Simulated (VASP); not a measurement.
# TeWSe in VASP: single point with PBEsol

Aim: the single point of TeWSe with PBEsol.

Program: VASP 6.6.1. These are calculated values, not measurements. Logs are shortened: lines on timing, memory, paths and dates and some standing lists are left out, and cuts for length are marked.

### Step 1. The cell of the first run

The cell holds a slab with vacuum, 3 atoms: a = 3.412 Å, b = 3.412 Å, c = 30.936 Å, α = 90.00°, β = 90.00°, γ = 120.00°.

### Step 2. Single point, PBEsol

The input, INCAR:

```
SYSTEM = TeWSe
PREC = Accurate
ENCUT = 400
EDIFF = 1E-6
ISMEAR = -1
SIGMA = 0.02
LREAL = .False.
LASPH = .True.
NELM = 120
ALGO = Normal
ISIF = 2
LWAVE = .False.
LCHARG = .False.
LDIPOL = .True.
IDIPOL = 3
DIPOL = 0.5 0.5 0.291
GGA = PS
NBANDS = 20
GGA_COMPAT = .False.
NELMDL = -8
```

The input, KPOINTS:

```
regular mesh
0
Gamma
  6 6 1
  0 0 0
```

The input, POSCAR:

```
TeWSe
1.0
    3.4123641864      0.0000000000      0.0000000000
   -1.7061820932      2.9551940724      0.0000000000
    0.0000000000      0.0000000000     30.9364110112
W Se Te
1 1 1
Direct
    0.0000000000      0.0000000000      0.2943126200
    0.3333333333      0.6666666667      0.3461387117
    0.6666666667      0.3333333333      0.2323066618
```

Potentials or basis: VASP PAW PBE potentials, release 64 (W_sv, Se, Te).

Launch:

```console
$ cat potpaw_PBE.64/W_sv/POTCAR potpaw_PBE.64/Se/POTCAR potpaw_PBE.64/Te/POTCAR > POTCAR
$ mpirun -np 1 vasp_std > vasp.out
```

OUTCAR:

```text
SYSTEM = TeWSe
   PREC = Accurate
   ENCUT = 400
   EDIFF = 1E-6
   ISMEAR = -1
   LREAL = .False.
   LASPH = .True.
   NELM = 120
   ISIF = 2
   GGA = PS
   NELMDL = -8

 ion  position               nearest neighbor table
   1  0.000  0.000  0.294-   2 2.54   2 2.54   2 2.54   3 2.75   3 2.75   3 2.75
   2  0.333  0.667  0.346-   1 2.54   1 2.54   1 2.54
   3  0.667  0.333  0.232-   1 2.75   1 2.75   1 2.75

  LATTYP: Found a hexagonal cell.
 ALAT       =     3.4123641864
 C/A-ratio  =     9.0659757638

  Lattice vectors:

 A1 = (   3.4123641864,   0.0000000000,   0.0000000000)
 A2 = (  -1.7061820932,   2.9551940724,   0.0000000000)
 A3 = (   0.0000000000,   0.0000000000,  30.9364110112)

Analysis of symmetry for initial positions (statically):
=====================================================================
 Subroutine PRICEL returns:
 Original cell was already a primitive cell.

 Routine SETGRP: Setting up the symmetry group for a
 hexagonal supercell.

 Subroutine GETGRP returns: Found  6 space group operations
 (whereof  6 operations were pure point group operations)
 out of a pool of 24 trial point group operations.

The static configuration has the point symmetry C_3v.

Analysis of symmetry for dynamics (positions and initial velocities):
=====================================================================
 Subroutine PRICEL returns:
 Original cell was already a primitive cell.

 Routine SETGRP: Setting up the symmetry group for a
 hexagonal supercell.

 Subroutine GETGRP returns: Found  6 space group operations
 (whereof  6 operations were pure point group operations)
 out of a pool of 24 trial point group operations.

The dynamic configuration has the point symmetry C_3v.

 Subroutine INISYM returns: Found  6 space group operations
 (whereof  6 operations are pure point group operations),
 and found     1 'primitive' translations

----------------------------------------------------------------------------------------

                                     Primitive cell

  volume of cell :     311.9689

  direct lattice vectors                    reciprocal lattice vectors
     3.412364186  0.000000000  0.000000000     0.293051956  0.169193626  0.000000000
    -1.706182093  2.955194072  0.000000000     0.000000000  0.338387252  0.000000000
     0.000000000  0.000000000 30.936411011     0.000000000  0.000000000  0.032324370

  length of vectors
     3.412364186  3.412364186 30.936411011     0.338387252  0.338387252  0.032324370

  position of ions in fractional coordinates (direct lattice)
     0.000000000  0.000000000  0.294312620
     0.333333333  0.666666667  0.346138712
     0.666666667  0.333333333  0.232306662

  ion indices of the primitive-cell ions
   primitive index   ion index
                 1           1
                 2           2
                 3           3

----------------------------------------------------------------------------------------

 KPOINTS: regular mesh

Automatic generation of k-mesh.
 Grid dimensions read from file:
 generate k-points for:    6    6    1

 Generating k-lattice:

  Cartesian coordinates                     Fractional coordinates (reciprocal lattice)
     0.048841993  0.028198938  0.000000000     0.166666667  0.000000000  0.000000000
     0.000000000  0.056397875  0.000000000     0.000000000  0.166666667  0.000000000
     0.000000000  0.000000000  0.032324370     0.000000000  0.000000000  1.000000000

  Length of vectors
     0.056397875  0.056397875  0.032324370

  Shift w.r.t. Gamma in fractional coordinates (k-lattice)
     0.000000000  0.000000000  0.000000000

 Subroutine IBZKPT returns following result:
 ===========================================

 Found      7 irreducible k-points:

 Following reciprocal coordinates:
            Coordinates               Weight
  0.000000  0.000000  0.000000      1.000000
  0.166667 -0.000000  0.000000      6.000000
  0.333333  0.000000  0.000000      6.000000
  0.500000 -0.000000  0.000000      3.000000
  0.166667  0.166667  0.000000      6.000000
  0.333333  0.166667  0.000000     12.000000
  0.333333  0.333333  0.000000      2.000000
   k-points           NKPTS =      7   k-points in BZ     NKDIM =      7   number of bands    NBANDS=     20
   number of dos      NEDOS =    301   number of ions     NIONS =      3
   total plane-waves  NPLWV = 120960
   dimension x,y,z NGX =    24 NGY =   24 NGZ =  210
   dimension x,y,z NGXF=    48 NGYF=   48 NGZF=  420
   ions per type =               1   1   1
   NGX,Y,Z   is equivalent  to a cutoff of  11.69, 11.69, 11.28 a.u.
   NGXF,Y,Z  is equivalent  to a cutoff of  23.38, 23.38, 22.57 a.u.
 SYSTEM =  TeWSe
   PREC   = accura    normal or accurate (medium, high low for compatibility)
   ISTART =      0    job   : 0-new  1-cont  2-samecut
   ICHARG =      2    charge: 1-file 2-atom 10-const
   ISPIN  =      1    spin polarized calculation?
   LNONCOLLINEAR =      F non collinear calculations
   LSORBIT =      F    spin-orbit coupling
   LASPH  =      T    aspherical Exc in radial PAW
   ENCUT  =  400.0 eV  29.40 Ry    5.42 a.u.   5.56  5.56 50.45*2*pi/ulx,y,z
   NELM   =    120;   NELMIN=  2; NELMDL= -8     # of ELM steps
   EDIFF  = 0.1E-05   stopping-criterion for ELM
   LREAL  =      F    real-space projection
   EDIFFG = 0.1E-04   stopping-criterion for IOM
   NSW    =      0    number of steps for IOM
   IBRION =     -1    ionic relax: 0-MD 1-quasi-New 2-CG
   NFREE  =      0    steps in history (QN), initial steepest desc. (CG)
   ISIF   =      2    stress and relaxation
   ISYM   =      2    0-nonsym 1-usesym 2-fastsym
   POTIM  = 0.5000    time-step for ionic-motion
   TEBEG  =    0.0;   TEEND  =   0.0 temperature during run
   PSTRESS=    0.0 pullay stress
   NELECT =      26.0000    total number of electrons
   NUPDOWN=      -1.0000    fix difference up-down
   EMIN   =  10.00;   EMAX   =-10.00  energy-range for DOS
   EFERMI =   0.00;   METHOD = LEGACY
   ISMEAR =    -1;   SIGMA  =   0.02  broadening in eV -4-tet -1-fermi 0-gaus
   EFERMI_NEDOS =   21; number of points for ismear=-14 and -15
   IALGO  =     38    algorithm
   IMIX   =      4    mixing-type and parameters
     AMIX     =   0.40;   BMIX     =  1.00
     AMIX_MAG =   1.60;   BMIX_MAG =  1.00
  volume/ion in A,a.u.               =     103.99       701.76
  Fermi-wavevector in a.u.,A,eV,Ry     =   0.715092  1.351329  6.957437  0.511357
  Thomas-Fermi vector in A             =   1.803163
   LORBIT       =      0    0 simple, 1 ext, 2 COOP (PROOUT), +10 PAW based schemes
   GGA     = PS    functional components
   LHFCALC =     F    Hartree Fock is set to
   AEXX    =    0.0000 exact exchange contribution
   IVDW    =     0    specifies the selected vdW correction
   LEPSILON=     F    determine dielectric tensor
   LRPA    =     F    only Hartree local field effects (RPA)
 non-spin polarized calculation
  energy-cutoff  :      400.00
  volume of cell :      311.97
 maximum number of plane-waves:      5765
 NGX is ok and might be reduce to    24
   NGX = 11   NGY = 11   NGZ =101

 number of electron      26.0000003 magnetization

 dipolmoment           0.000000      0.000000      0.028013 electrons x Angstroem

 Free energy of the ion-electron system (eV)
  ---------------------------------------------------
  ext. energy  EPLUGINS =         0.00000000
  ---------------------------------------------------
  free energy    TOTEN  =       -21.43820884 eV

  energy without entropy =      -21.43671054  energy(sigma->0) =      -21.43745969

 E-fermi :  -1.4876     XC(G=0):  -2.7070

 val. band max:       -1.5352244462   @ k =   0.3333   0.3333   0.0000
 cond. band min:      -1.4167219291   @ k =   0.1667   0.1667   0.0000
 fundamental gap:      0.1185025171
 Fermi energy:        -1.4875560724

 k-point     1 :       0.0000    0.0000    0.0000
  band No.  band energies     occupation
      1     -76.3185      2.00000
      2     -40.4999      2.00000
      3     -40.4999      2.00000
      4     -40.4757      2.00000
      5     -16.4938      2.00000
      6     -15.0287      2.00000
[... 12 lines left out ...]
     19       2.3750      0.00000
     20       2.5050      0.00000

 k-point     2 :       0.1667   -0.0000    0.0000
  band No.  band energies     occupation
      1     -76.3170      2.00000
      2     -40.5392      2.00000
      3     -40.5093      2.00000
      4     -40.4681      2.00000
      5     -16.1523      2.00000
      6     -14.7361      2.00000
[... 12 lines left out ...]
     19       2.9479      0.00000
     20       3.0106      0.00000

 k-point     3 :       0.3333    0.0000    0.0000
  band No.  band energies     occupation
      1     -76.3140      2.00000
      2     -40.6167      2.00000
      3     -40.5279      2.00000
      4     -40.4529      2.00000
      5     -15.4338      2.00000
      6     -13.8663      2.00000
[... 12 lines left out ...]
     19       3.5194      0.00000
     20       3.8683      0.00000

 k-point     4 :       0.5000   -0.0000    0.0000
  band No.  band energies     occupation
      1     -76.3125      2.00000
      2     -40.6551      2.00000
      3     -40.5371      2.00000
      4     -40.4454      2.00000
      5     -15.0678      2.00000
      6     -13.0813      2.00000
[... 12 lines left out ...]
     19       3.0635      0.00000
     20       4.0247      0.00000

 k-point     5 :       0.1667    0.1667    0.0000
  band No.  band energies     occupation
      1     -76.3148      2.00000
      2     -40.5901      2.00000
      3     -40.5307      2.00000
      4     -40.4567      2.00000
      5     -15.6155      2.00000
      6     -14.1484      2.00000
[... 12 lines left out ...]
     19       3.8631      0.00000
     20       3.9551      0.00000

 k-point     6 :       0.3333    0.1667    0.0000
  band No.  band energies     occupation
      1     -76.3125      2.00000
      2     -40.6353      2.00000
      3     -40.5573      2.00000
      4     -40.4454      2.00000
      5     -15.0616      2.00000
      6     -13.1757      2.00000
[... 12 lines left out ...]
     19       3.9951      0.00000
     20       4.7622      0.00000

 k-point     7 :       0.3333    0.3333    0.0000
  band No.  band energies     occupation
      1     -76.3118      2.00000
      2     -40.6107      2.00000
      3     -40.6060      2.00000
      4     -40.4416      2.00000
      5     -14.8670      2.00000
      6     -12.7576      2.00000
[... 12 lines left out ...]
     19       4.9618      0.00000
     20       5.1890      0.00000

------------------------ aborting loop because EDIFF is reached ----------------------------------------

 vacuum level on the upper side and lower side of the slab       (xc-potential included)         0.240        -0.253

  FORCE on cell =-STRESS in cart. coord.  units (eV):
  Direction    XX          YY          ZZ          XY          YZ          ZX
  --------------------------------------------------------------------------------------
  -------------------------------------------------------------------------------------
  Total       -1.5595943     -1.5595943      0.1186823      0.0000000      0.0000000      0.0000000
  in kB       -8.0096018     -8.0096018      0.6095164      0.0000000      0.0000000      0.0000000
  external PRESSURE =      -5.1365624 kB  Pullay stress =       0.0000000 kB

 VOLUME and BASIS-vectors are now :
 -----------------------------------------------------------------------------
  energy-cutoff  :      400.00
  volume of cell :      311.97
      direct lattice vectors                 reciprocal lattice vectors
     3.412364186  0.000000000  0.000000000     0.293051956  0.169193626  0.000000000
    -1.706182093  2.955194072  0.000000000     0.000000000  0.338387252  0.000000000
     0.000000000  0.000000000 30.936411011     0.000000000  0.000000000  0.032324370

 POSITION                                       TOTAL-FORCE (eV/Angst)
 -----------------------------------------------------------------------------------
      0.00000      0.00000      9.10498         0.000000     -0.000000      0.038505
     -0.00000      1.97013     10.70829        -0.000000      0.000000      0.018748
      1.70618      0.98506      7.18673         0.000000     -0.000000     -0.057252
 -----------------------------------------------------------------------------------
    total drift:                                0.000000     -0.000000     -0.000521

  FREE ENERGIE OF THE ION-ELECTRON SYSTEM (eV)
  ---------------------------------------------------
  free  energy   TOTEN  =       -21.4382088433 eV

  energy  without entropy=      -21.4367105358  energy(sigma->0) =      -21.43745969

 vacuum level on the upper side and lower side of the slab         2.835         2.332
```

It took 63 s on 1 thread of Intel Xeon Platinum 8488C (Sapphire Rapids), shared host; peak memory 0.34 GiB.

Results:

```
Free energy            : -21.4382 eV
Largest force          : 0.057 eV/Å
Band gap on the k mesh : 0.12 eV (least direct gap 0.41 eV)
```

Forces on the atoms (eV/Å):
```
W    0.000  0.000  0.039
Se   0.000  0.000  0.019
Te   0.000  0.000 -0.057
```

Levels at points of the mesh, in eV from the valence-band top:
```tsv
k point	band 9	band 10	band 11	band 12	band 13	band 14	band 15	band 16	band 17	band 18
(0.00, 0.00, 0.00)	-3.40	-3.39	-1.09	-0.84	-0.84	0.68	0.68	3.11	3.62	3.62
(0.50, 0.00, 0.00)	-4.60	-3.68	-3.08	-2.08	-1.27	1.08	1.40	2.45	3.31	4.06
```

Caveat: the PAW data sets were made with another functional, which shifts forces and pressure a little; spin-orbit coupling is left out, which moves the levels of the heavy elements.
